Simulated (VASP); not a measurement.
Here is a VASP 6.6.1 calculation.

INCAR

```
SYSTEM = Br
PREC = Accurate
ENCUT = 500
EDIFF = 1E-6
ISMEAR = -1
SIGMA = 0.08
LREAL = .FALSE.
LASPH = .TRUE.
NELM = 120
ALGO = Normal
ISIF = 2
LWAVE = .FALSE.
LCHARG = .TRUE.
GGA = PE
LELF = .TRUE.
LVHAR = .TRUE.
NBANDS = 10
GGA_COMPAT = .FALSE.
```

KPOINTS

```
Automatic mesh
0
G
  15 15 13
  0 0 0
```

POSCAR

```
Br
1.0
    3.3763757223      0.0000000000      0.0000000000
   -1.6881878612      2.9240271482      0.0000000000
    0.0000000000      0.0000000000      2.4995757575
Br
1
Direct
    0.0000000000      0.0000000000      0.0000000000
```

Potentials or basis: VASP PAW PBE potentials, release 64 (Br).

The run is started by

```bash
$ cat potpaw_PBE.64/Br/POTCAR > POTCAR
$ mpirun -np 1 vasp_std > vasp.out
```

(1) Estimate the band gap on the k mesh.

(2) Estimate the pressure.

## Answers

(1) zero (an odd number of electrons rules out a gap without spin polarisation).

(2) 9.6 GPa.

Caveat: the cell stands under pressure; an odd number of electrons without spin polarisation forces a metal; a magnetic or distorted state may lie lower.

Run time: the PBE single point behind this took 16 s on one MPI rank of Intel Xeon 8481C. The host was shared with other jobs.
